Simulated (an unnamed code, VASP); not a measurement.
# BeAl3: VASP beside the unnamed code

File INCAR:

```
SYSTEM = BeAl3
  ALGO = Normal
  EDIFF = 1E-7
  ENCUT = 520
  GGA = PS
  ISIF = 2
  ISMEAR = 0
  LASPH = .TRUE.
  LCHARG = .FALSE.
  LREAL = .FALSE.
  LWAVE = .FALSE.
  NBANDS = 14
  NELM = 100
  PREC = Accurate
  SIGMA = 0.1
```

File KPOINTS:

```
k-points
0
G
  14 14 14
  0 0 0
```

Contents of POSCAR:

```
BeAl3
1.0
   -1.8915859695      1.8501505685      3.9152023896
    1.9995160114     -1.8501505685      3.9696225814
    1.8915859695      1.8501505685     -3.9152023896
Be Al
1 3
Direct
    0.0000000000      0.0000000000      0.0000000000
    0.7553501543      0.2579400276      0.5025898733
    0.2446498457      0.7420599724      0.4974101267
    0.5000000000      0.5000000000      0.0000000000
```

Input for the unnamed code:

```yaml
crystal:
  lattice:
    - [-1.8915859695, 1.8501505685, 3.9152023896]
    - [1.9995160114, -1.8501505685, 3.9696225814]
    - [1.8915859695, 1.8501505685, -3.9152023896]
  atoms:
    - { symbol: Be, position: [0.0, 0.0, 0.0] }
    - { symbol: Al, position: [0.7553501543, 0.2579400276, 0.5025898733] }
    - { symbol: Al, position: [0.2446498457, 0.7420599724, 0.4974101267] }
    - { symbol: Al, position: [0.5, 0.5, 0.0] }
basis:
  ecutwfc: 420
kpoints:
  mp_grid: { grid: [14, 14, 14] }
hamiltonian:
  xc: pbesol
scf:
  occupations: { method: gaussian, width: 0.1 }
output:
  forces: true
  stress: true
  eigenvalues: true
```

Alike in both runs: task single point; functional PBEsol; k mesh 14 × 14 × 14; occupations gaussian, width 0.1 eV; no spin polarisation.

```csv
,VASP,unnamed code
version,VASP 6.6.1,unnamed code
potentials or method,"VASP PAW PBE potentials, release 64 (Be, Al), cutoff 520 eV","scalar-relativistic, plane waves, PAW"
valence electrons in the cell,11,11
```

The unnamed code gave:

```
gap on the k mesh at the Fermi level (eV)                     : none
pressure (GPa)                                                : 1.9
traceless stress, the component that is largest in VASP (GPa) : 3.95
rms of the force components (eV/Å)                            : 0.163
```

Task: Which values does VASP return?

Result: gap on the k mesh at the Fermi level (eV): none; pressure (GPa): 2.0; traceless stress, the component that is largest in VASP (GPa): 3.97; rms of the force components (eV/Å): 0.164.

VASP's potentials were made for PBE, not for PBEsol. Atom by atom the forces differ by 0.001 eV/Å (rms over components). A gap of «none» marks a metal or a gap that the smearing closes. With one functional, cell and mesh, what is left measures potentials, basis and numerics.

Cost of the runs:

|  | VASP | unnamed code |
| --- | --- | --- |
| wall time | not given | 52 s |
| run on | 1 core | 1 thread |
| processor | Intel Xeon Platinum 8259CL (Skylake/Cascade Lake) | not recorded |
| launch command | `mpirun -np 1 vasp_std > vasp.out` | `dft run input.yaml --threads 1 --pin off --max-ram 1331MiB --backend cpu --events-out ev --progress --plain --runs-dir out` |

Each run was timed once on a shared host, so it is rough. A run may also have computed things that aren't shown. The unnamed code was a development build.
